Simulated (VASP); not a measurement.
**Co: single point with BLYP**

Co:

```
Co
1.0
     0.00000    2.46764    2.46764
     2.46764    0.00000    2.46764
     2.46764    2.46764    0.00000
Co
2
Cartesian
  0.6169 0.6169 0.6169
  4.3184 4.3184 4.3184
```

This cell differs from its parent crystal: volume scaled by 0.96.

- Program: VASP 6.6.1
- Task: single point
- Functional: BLYP
- Potentials or basis: VASP PAW PBE potentials, release 64 (Co)
- Cutoff: 520 eV
- k mesh: 12 × 12 × 12
- Occupations: fermi-dirac, width 0.1 eV
- Spin: no spin polarisation
- Dipole correction: no
- Further INCAR settings: ALGO = Normal; EDIFF = 1e-06; NBANDS = 16

| Property | Result |
| --- | --- |
| Pressure | 4.5 GPa |
| Band gap on the k mesh | zero (band 9 reaches 7.14 eV, above the bottom of band 10 at 6.41 eV) |

Levels at points of the mesh, in eV from the Fermi level:
```csv
k point,band 5,band 6,band 7,band 8,band 9,band 10,band 11,band 12,band 13,band 14
"(0.00, 0.00, 0.00)",-2.81,-2.81,-1.03,-1.03,-1.03,0.28,0.28,13.28,13.28,13.28
"(0.50, 0.00, 0.00)",-2.82,-2.82,-1.29,-0.58,-0.58,0.08,0.08,1.46,9.68,9.68
"(0.50, 0.50, 0.00)",-1.96,-1.96,-1.32,-1.32,0.25,0.25,1.90,1.90,4.97,4.97
```

Run time: 38 s on 1 thread of Intel Xeon 6975P-C (shared host), peak memory 0.17 GiB.

Caveat: the PAW data sets were made with another functional, which shifts forces and pressure a little; the run has no spin polarisation. Spin polarisation is off, so any magnetic state and its effect on volume and gap are missing.
